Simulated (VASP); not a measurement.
Wanted: the native input for a VASP 6.6.1 run.

```
Task                   : single point
Functional             : RPBE
Potentials or basis    : VASP PAW PBE potentials, release 64 (Ni)
Cutoff                 : 520 eV
k mesh                 : 25 × 25 × 25
Occupations            : fermi-dirac, width 0.1 eV
Spin                   : no spin polarisation
Dipole correction      : no
Further INCAR settings : ALGO = Normal; EDIFF = 1e-06; NBANDS = 11
```

The structure of Ni lies in POSCAR:

```
Ni
1.0
    0.0000000000      1.7000853616      1.7000853616
    1.7000853616      0.0000000000      1.7000853616
    1.7000853616      1.7000853616      0.0000000000
Ni
1
Direct
    0.0000000000      0.0000000000      0.0000000000
```

This cell differs from its parent crystal: volume scaled by 0.88.

These files were run (other wordings do the same):

INCAR

```
SYSTEM = Ni
  PREC = Accurate
  ENCUT = 520
  EDIFF = 1E-6
  ISMEAR = -1
  SIGMA = 0.1
  LREAL = .FALSE.
  LASPH = .TRUE.
  NELM = 60
  ALGO = Normal
  ISIF = 2
  LWAVE = .FALSE.
  LCHARG = .TRUE.
  GGA = RP
  LELF = .TRUE.
  LVHAR = .TRUE.
  NBANDS = 11
```

KPOINTS

```
Automatic mesh
0
G
  25 25 25
  0 0 0
```

Potentials or basis: VASP PAW PBE potentials, release 64 (Ni).

Launch:

```sh
$ cat potpaw_PBE.64/Ni/POTCAR > POTCAR
$ mpirun -np 1 vasp_std > vasp.out
```

It gave:

The pressure is 31.6 GPa. The band gap on the k mesh is zero (band 5 reaches 11.06 eV, above the bottom of band 6 at 9.94 eV).

Caveat: the PAW data sets were made with another functional, which shifts forces and pressure a little; the run has no spin polarisation.

Wall time 17 s on 1 thread of Intel(R) Xeon(R) 6975P-C (Granite Rapids), with other jobs on the host, peak memory 0.16 GiB.
